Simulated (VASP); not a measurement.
## MoSeS: single point with PBEsol+D3(BJ)

MoSeS, a slab with vacuum:

```
S Mo Se
1.0
     3.17561    0.00000    0.00000
    -1.58781    2.75016    0.00000
     0.00000    0.00000   24.52000
S Mo Se
1 1 1
Direct
  0.00000 0.00000 0.55198
  0.33333 0.66667 0.61414
  0.00000 0.00000 0.68366
```

| Property | Result |
| --- | --- |
| Program | VASP 6.6.1 |
| Task | single point |
| Functional | PBEsol |
| Dispersion | D3(BJ) |
| Potentials or basis | VASP PAW PBE potentials, release 64 (S, Mo_sv, Se) |
| Cutoff | 400 eV |
| k mesh | 12 × 12 × 1 |
| Occupations | gaussian, width 0.04 eV |
| Spin | no spin polarisation |

```yaml
Largest_force: 0.124 eV/Å
Band_gap_on_the_k_mesh: 1.73 eV (least direct gap 1.80 eV)
Dispersion_energy_per_atom: -0.271 eV
```

Forces in eV/Å, atoms in the order of the input:
```
S    0.000  0.000 -0.124
Mo   0.000  0.000  0.068
Se   0.000  0.000  0.057
```

Levels at points of the mesh, in eV from the valence-band top:
```tsv
k point	band 10	band 11	band 12	band 13	band 14	band 15	band 16	band 17
(0.00, 0.00, 0.00)	-2.09	-1.11	-1.11	-0.15	3.04	3.04	3.41	3.41
(0.50, 0.00, 0.00)	-3.01	-1.99	-0.67	-0.60	2.34	2.71	3.84	4.43
```

Run time: 64 s on 1 thread of AMD EPYC 9R45 96-Core Processor (Zen 5), on a shared host, peak memory 0.27 GiB.

Caveat: the PAW data sets were made with another functional, which shifts forces and pressure a little.
